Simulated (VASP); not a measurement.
Wanted: the native input for a VASP 6.6.1 run.

```yaml
Task: single point
Functional: r2SCAN
Potentials_or_basis: VASP PAW PBE potentials, release 64 (Sn_d, O)
Cutoff: 660 eV
k_mesh: 7 × 7 × 7
Occupations: fermi-dirac, width 0.02 eV
Spin: no spin polarisation
Dipole_correction: no
Further_INCAR_settings: ALGO = Normal; EDIFF = 1e-06; NBANDS = 24
```

Crystal: SnO3.

```
Sn O
1.0
     0.00000    2.65609    2.65609
     2.65609    0.00000    2.65609
     2.65609    2.65609    0.00000
Sn O
1 3
Direct
  0.00000 0.00000 0.00000
  0.50000 0.50000 0.50000
  0.25000 0.25000 0.25000
  0.75000 0.75000 0.75000
```

The input as run:

POSCAR

```
SnO3
1.0
    0.0000000000      2.6560862690      2.6560862690
    2.6560862690      0.0000000000      2.6560862690
    2.6560862690      2.6560862690      0.0000000000
Sn O
1 3
Direct
    0.0000000000      0.0000000000      0.0000000000
    0.5000000000      0.5000000000      0.5000000000
    0.2500000000      0.2500000000      0.2500000000
    0.7500000000      0.7500000000      0.7500000000
```

INCAR.step1

```
PREC = Accurate
ENCUT = 660
ISMEAR = -1
SIGMA = 0.02
LREAL = F
LASPH = T
NELM = 120
NBANDS = 24
GGA = PE
ALGO = Normal
EDIFF = 1E-5
LWAVE = T
LCHARG = F
GGA_COMPAT = F
```

INCAR.step2

```
PREC = Accurate
ENCUT = 660
EDIFF = 1E-6
ISMEAR = -1
SIGMA = 0.02
LREAL = F
LASPH = T
NELM = 120
ALGO = Normal
ISIF = 2
LWAVE = F
LCHARG = F
METAGGA = R2SCAN
LMIXTAU = T
NBANDS = 24
ISTART = 1
GGA_COMPAT = F
```

KPOINTS

```
Automatic mesh
0
Gamma
  7 7 7
```

Potentials or basis: VASP PAW PBE potentials, release 64 (Sn_d, O).

Run with:

```sh
$ cat potpaw_PBE.64/Sn_d/POTCAR potpaw_PBE.64/O/POTCAR > POTCAR
$ cp INCAR.step1 INCAR
$ mpirun -np 1 vasp_std > vasp.out
$ cp INCAR.step2 INCAR
$ mpirun -np 1 vasp_std > vasp.out
```

It gave:

```yaml
Pressure: 0.6 GPa
Band_gap_on_the_k_mesh: zero (bands 16 and 17 overlap by 1.52 eV)
```

Caveat: the PAW data sets were made with another functional, which shifts forces and pressure a little; spin-orbit coupling is left out, which moves the levels of the heavy elements.

Wall time 76 s on 1 thread of Intel Xeon 8481C (shared host), peak memory 0.2 GiB.
